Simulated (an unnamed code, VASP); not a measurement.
## Two plane-wave programs on SnGe3Se4

```xyz
8
Lattice="4.0858 0.0000 0.0000 0.0000 4.0858 0.0000 0.0000 0.0000 11.5433" Properties=species:S:1:pos:R:3 pbc="T T T"
Sn    2.0429    2.0429    0.0000
Ge    0.0000    0.0000    8.5861
Ge    2.0429    2.0429    5.7717
Ge    0.0000    0.0000    2.9573
Se    0.0000    0.0000    5.7717
Se    2.0429    2.0429    2.9838
Se    0.0000    0.0000    0.0000
Se    2.0429    2.0429    8.5595
```

Alike in both runs: functional PBE; k mesh 10 × 10 × 4; occupations gaussian, width 0.1 eV; no spin polarisation.

The unnamed code relaxed the structure, and its values are those at the end. VASP's run is a single point on that final structure, the one shown.

|  | VASP | unnamed code |
| --- | --- | --- |
| version | VASP 6.6.1 | unnamed code |
| potentials or method | VASP PAW PBE potentials, release 64 (Sn_d, Ge_d, Se) | scalar-relativistic, plane waves, PAW |
| plane-wave cutoff (eV) | 520 | 420 |
| valence electrons in the cell | 80 | 120 |

|  | VASP | unnamed code | unnamed code less VASP |
| --- | --- | --- | --- |
| gap on the k mesh at the Fermi level (eV) | none | none | - |
| pressure (GPa) | 0.0 | 0.0 | +0.01 |

A gap of «none» marks a metal or a gap that the smearing closes. VASP's potentials hold 80 valence electrons a cell and the unnamed code's 120, so a difference there can come from the potentials and not from the codes.

Cost of the runs:

|  | unnamed code | VASP |
| --- | --- | --- |
| wall time | 137 s | not given |
| run on | 1 thread | 1 core |
| processor | Intel Xeon 6975P-C (Granite Rapids) | Intel Xeon Platinum 8488C (Sapphire Rapids) |
| launch command | `dft run input.yaml --threads 1 --pin off --max-ram 2560MiB --backend cpu --events-out ev --progress --plain --runs-dir out` | `mpirun -np 1 vasp_std > vasp.out` |

Each time is that of a single run on a shared host, so it is rough. The unnamed code's time covers its whole relaxation, of 5 steps. The unnamed code was a development build.
